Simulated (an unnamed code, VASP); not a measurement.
**Cu6H in VASP and in the unnamed code**

```
Cu H
1.0
     5.13324    0.00000    0.00000
     0.00000    5.13324    0.00000
     0.00000    0.00000   21.52891
Cu H
12 2
Direct
  0.25000 0.25000 0.18580
  0.25000 0.75000 0.18580
  0.75000 0.25000 0.18580
  0.75000 0.75000 0.18580
  0.00000 0.00000 0.26776
  0.00000 0.50000 0.26776
  0.50000 0.00000 0.26776
  0.50000 0.50000 0.26776
  0.25000 0.25000 0.34971
  0.25000 0.75000 0.34971
  0.75000 0.25000 0.34971
  0.75000 0.75000 0.34971
  0.18669 0.00000 0.38548
  0.31331 0.00000 0.38548
```

Alike in both runs: task single point; functional PBE; k mesh 5 × 5 × 1; occupations gaussian, width 0.1 eV; no spin polarisation.

|  | VASP | unnamed code |
| --- | --- | --- |
| version | VASP 6.6.1 | unnamed code |
| potentials or method | VASP PAW PBE potentials, release 64 (Cu, H) | scalar-relativistic, plane waves, PAW |
| plane-wave cutoff (eV) | 520 | 420 |
| valence electrons in the cell | 134 | 230 |

The unnamed code gave:

* gap on the k mesh at the Fermi level (eV): none
* rms of the force components (eV/Å): 2.081

**Question.** Which values does VASP return?

**Answer.** gap on the k mesh at the Fermi level (eV): none; rms of the force components (eV/Å): 2.103.

Atom by atom the forces differ by 0.028 eV/Å (rms over components). A gap of «none» marks a metal or a gap that the smearing closes. VASP's potentials hold 134 valence electrons a cell and the unnamed code's 230, so a difference there can come from the potentials and not from the codes.

How long it took:

- unnamed code: 19 s of wall time on 4 threads of an Arm Neoverse V2, started by `dft run input.yaml --threads 4 --pin off --max-ram 12288MiB --backend cpu --events-out ev --progress --plain --runs-dir out`.

Each time is that of a single run on a shared host, so it is rough. A time includes anything else that the run computed. The unnamed code was a development build. These times show the scale of the cost.
